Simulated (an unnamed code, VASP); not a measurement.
# SnO2: VASP beside the unnamed code

File POSCAR:

```
SnO2
1.0
    3.1889330210      0.0000000000      0.0000000000
   -1.5944665105      2.7616970071      0.0000000000
    0.0000000000      0.0000000000     28.5336526072
Sn O
1 2
Direct
    0.0000000000      0.0000000000      0.3154170314
    0.3333333333      0.6666666667      0.3501534364
    0.6666666667      0.3333333333      0.2806806264
```

The input INCAR.step1:

```
SYSTEM = SnO2
ALGO = Normal
DIPOL = 0.5 0.5 0.315
EDIFF = 1E-4
ENCUT = 520
GGA = PE
IDIPOL = 3
ISMEAR = 0
LASPH = .TRUE.
LCHARG = .FALSE.
LDIPOL = .TRUE.
LREAL = .FALSE.
LWAVE = .TRUE.
NBANDS = 20
NELM = 100
PREC = Accurate
SIGMA = 0.01
```

INCAR.step2

```
SYSTEM = SnO2
ALGO = Normal
DIPOL = 0.5 0.5 0.315
EDIFF = 1E-6
ENCUT = 520
IDIPOL = 3
ISIF = 2
ISMEAR = 0
ISTART = 1
LASPH = .TRUE.
LCHARG = .TRUE.
LDIPOL = .TRUE.
LELF = .TRUE.
LMIXTAU = .TRUE.
LREAL = .FALSE.
LVACPOTAV = .TRUE.
LVHAR = .TRUE.
LWAVE = .FALSE.
METAGGA = R2SCAN
NBANDS = 20
NELM = 100
PREC = Accurate
SIGMA = 0.01
```

KPOINTS

```
k-points
0
G
  12 12 1
  0 0 0
```

Input for the unnamed code:

```yaml
crystal:
  lattice:
    - [3.188933021, 0.0, 0.0]
    - [-1.5944665105, 2.7616970071, 0.0]
    - [0.0, 0.0, 28.5336526072]
  atoms:
    - { symbol: Sn, position: [0.0, 0.0, 0.3154170314] }
    - { symbol: O, position: [0.3333333333, 0.6666666667, 0.3501534364] }
    - { symbol: O, position: [0.6666666667, 0.3333333333, 0.2806806264] }
  periodic: [true, true, false]
kpoints:
  mp_grid: { grid: [12, 12, 1] }
  band_path:
    path:
      - [0.0, 0.0, 0.0]
      - [0.5, 0.0, 0.0]
      - [0.3333333333, 0.3333333333, 0.0]
      - [0.244792, 0.244792, 0.0]
      - [0.05, 0.0, 0.0]
    npoints: 1
hamiltonian:
  xc: r2scan
scf:
  occupations: { method: fixed }
  n_extra_bands: 4
output:
  forces: true
  stress: true
  eigenvalues: true
```

Alike in both runs: task single point; functional r2SCAN; k mesh 12 × 12 × 1; no spin polarisation.

```csv
,VASP,unnamed code
version,VASP 6.6.1,unnamed code
potentials or method,"VASP PAW PBE potentials, release 64 (Sn_d, O)","plane waves, PAW"
plane-wave cutoff (eV),520,500
occupations,"gaussian, width 0.01 eV",fixed
valence electrons in the cell,26,26
```

```csv
,VASP,unnamed code,unnamed code less VASP
gap on the k mesh at the Fermi level (eV),3.43,3.44,+0.004
rms of the force components (eV/Å),0.042,0.000,-0.0414
```

VASP's potentials were made for PBE, not for r2SCAN. Atom by atom the forces differ by 0.041 eV/Å (rms over components).

Run times:

|  | VASP | unnamed code |
| --- | --- | --- |
| wall time | not given | 18 s |
| run on | 1 core | 2 threads |
| processor | Intel Xeon 8259CL | Arm Neoverse N1 |
| launch command | `mpirun -np 1 vasp_std > vasp.out` | `dft run input.yaml --threads 2 --pin off --max-ram 2764MiB --backend cpu --events-out ev --progress --plain --runs-dir out` |

Each time is that of a single run on a host shared with other jobs, which can slow it. A run may also have computed things that aren't shown. The unnamed code was a development build.
